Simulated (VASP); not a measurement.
A run of VASP 6.6.1 is set up as follows.

Contents of INCAR:

```
SYSTEM = ZnO
  PREC = Accurate
  ENCUT = 600
  EDIFF = 1E-6
  ISMEAR = 0
  SIGMA = 0.01
  LREAL = .FALSE.
  LASPH = .TRUE.
  NELM = 200
  ALGO = Normal
  ISIF = 2
  LWAVE = .FALSE.
  LCHARG = .TRUE.
  MAGMOM = 0 0 0 0 0 0 0 0 0 0 0 0
  LORBIT = 11
  LSORBIT = .TRUE.
  GGA_COMPAT = .FALSE.
  LORBMOM = .TRUE.
  GGA = PE
  LVHAR = .TRUE.
  NBANDS = 50
```

Contents of KPOINTS:

```
Automatic mesh
0
G
  8 8 5
  0 0 0
```

POSCAR

```
ZnO
1.0
    3.2423803862      0.0000000000      0.0000000000
   -1.6211901931      2.8079837832      0.0000000000
    0.0000000000      0.0000000000      5.2400634088
Zn O
2 2
Direct
    0.3333333333      0.6666666667      0.0016953716
    0.6666666667      0.3333333333      0.5016953716
    0.3333333333      0.6666666667      0.3804046284
    0.6666666667      0.3333333333      0.8804046284
```

Potentials or basis: VASP PAW PBE potentials, release 64 (Zn, O).

Command:

```sh
$ cat potpaw_PBE.64/Zn/POTCAR potpaw_PBE.64/O/POTCAR > POTCAR
$ mpirun -np 1 vasp_ncl > vasp.out
```

Predict the net moment.

0.00 μB per cell.

Estimate the pressure.

5.3 GPa.

Stress tensor (GPa, compression positive):
```
5.36 0.00 0.00
0.00 5.36 0.00
0.00 0.00 5.19
```

Caveat: the cell stands under pressure.

The PBE single point with spin-orbit coupling behind this (4 atoms in its input) needed 7.1 min on one MPI rank of virtual AMD Turin. The host was shared with other jobs, which can slow a run.
